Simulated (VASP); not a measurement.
Write the native input for VASP 6.6.1 that does the following.

| Property | Result |
| --- | --- |
| Task | single point |
| Functional | PBE |
| Dispersion | D3(BJ) |
| Potentials or basis | VASP PAW PBE potentials, release 64 (P, C_h, S) |
| Cutoff | 1300 eV |
| k mesh | 8 × 8 × 8 |
| Occupations | gaussian, width 0.1 eV |
| Spin | no spin polarisation |
| Dipole correction | no |
| Further INCAR settings | ALGO = Normal; EDIFF = 1e-06; NBANDS = 26 |

The structure of PCS4 lies in POSCAR:

```
PCS4
1.0
    0.0000000000      4.0450451629      4.0450451629
    4.0450451629      0.0000000000      4.0450451629
    4.0450451629      4.0450451629      0.0000000000
P C S
1 1 4
Direct
    0.7500000000      0.7500000000      0.7500000000
    0.0000000000      0.0000000000      0.0000000000
    0.1253676777      0.6238969670      0.1253676777
    0.1253676777      0.1253676777      0.1253676777
    0.6238969670      0.1253676777      0.1253676777
    0.1253676777      0.1253676777      0.6238969670
```

The cell was generated, and may not be a known phase.

The input as run:

INCAR

```
PREC     = Accurate       # precision mode
ENCUT    = 1300           # plane-wave cutoff, eV
EDIFF    = 1E-6           # SCF threshold, eV
ISMEAR   = 0              # smearing method
SIGMA    = 0.1            # smearing width, eV
LREAL    = F              # projectors in reciprocal space
LASPH    = T              # aspherical terms in the spheres
NELM     = 120            # most SCF steps
ALGO     = Normal         # electronic algorithm
ISIF     = 2              # what is computed and relaxed
LWAVE    = F              # write WAVECAR
LCHARG   = F              # write CHGCAR
GGA      = PE             # functional
IVDW     = 12             # dispersion correction
NBANDS   = 26             # bands
GGA_COMPAT= F
```

KPOINTS

```
Automatic mesh
0
Gamma
  8 8 8
```

Potentials or basis: VASP PAW PBE potentials, release 64 (P, C_h, S).

Command:

```bash
$ cat potpaw_PBE.64/P/POTCAR potpaw_PBE.64/C_h/POTCAR potpaw_PBE.64/S/POTCAR > POTCAR
$ mpirun -np 1 vasp_std > vasp.out
```

It gave:

The pressure is -0.2 GPa. The largest force is 0.111 eV/Å. The band gap on the k mesh is zero (an odd number of electrons rules out a gap without spin polarisation). The dispersion energy per atom is -0.230 eV.

Caveat: an odd number of electrons without spin polarisation forces a metal; a magnetic or distorted state may lie lower.

Wall time 10 min on 1 thread of Intel(R) Xeon(R) Platinum 8259CL CPU @ 2.50GHz (Skylake/Cascade Lake) (shared host), peak memory 0.89 GiB.
